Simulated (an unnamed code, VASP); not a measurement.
**One calculation of Cu2O, two programs**

```
Cu O
1.0
     4.26000    0.00000    0.00000
     0.00000    4.26000    0.00000
     0.00000    0.00000    4.26000
Cu O
4 2
Direct
  0.25000 0.25000 0.25000
  0.25000 0.75000 0.75000
  0.75000 0.75000 0.25000
  0.75000 0.25000 0.75000
  0.00000 0.00000 0.00000
  0.50000 0.50000 0.50000
```

Alike in both runs: task relaxation of cell and atoms; functional r2SCAN; k mesh 6 × 6 × 6; occupations gaussian, width 0.02 eV; no spin polarisation; Hubbard terms Cu d U = 4.0 eV.

|  | VASP | unnamed code |
| --- | --- | --- |
| version | VASP 6.6.1 | unnamed code |
| potentials or method | VASP PAW PBE potentials, release 64 (Cu, O) | scalar-relativistic, plane waves, PAW |
| plane-wave cutoff (eV) | 660 | 500 |
| valence electrons in the cell | 56 | 88 |

VASP gave:

| Property | Result |
| --- | --- |
| gap on the k mesh at the Fermi level, each at its own relaxed structure (eV) | 0.98 |
| relaxed volume (Å³/atom) | 12.68 |
| relaxed length of the cell vector where the two differ most in proportion (Å) | 4.237 |

Question: Estimate the unnamed code's values.

Answer: gap on the k mesh at the Fermi level, each at its own relaxed structure (eV): 1.00; relaxed volume (Å³/atom): 13.01; relaxed length of the cell vector where the two differ most in proportion (Å): 4.274.

VASP's potentials were made for PBE, not for r2SCAN. The programs project onto different local orbitals, so the same U acts differently, and such runs can settle in different states. VASP's potentials hold 56 valence electrons a cell and the unnamed code's 88, so a difference there can come from the potentials and not from the codes.

Time and hardware:

|  | VASP | unnamed code |
| --- | --- | --- |
| wall time | not given | 10 s |
| run on | 1 core | 2 threads |
| processor | Intel Xeon 6975P-C (Granite Rapids) | AMD EPYC 9R45 (Zen 5) |
| launch command | `mpirun -np 1 vasp_std > vasp.out` | `dft run input.yaml --threads 2 --pin off --max-ram 5120MiB --backend cpu --events-out ev --progress --plain --runs-dir out` |

Each time is that of a single run on a host shared with other jobs, which can slow it. The unnamed code's time covers its whole relaxation, of 4 steps. The unnamed code was a development build. These times show the scale of the cost.
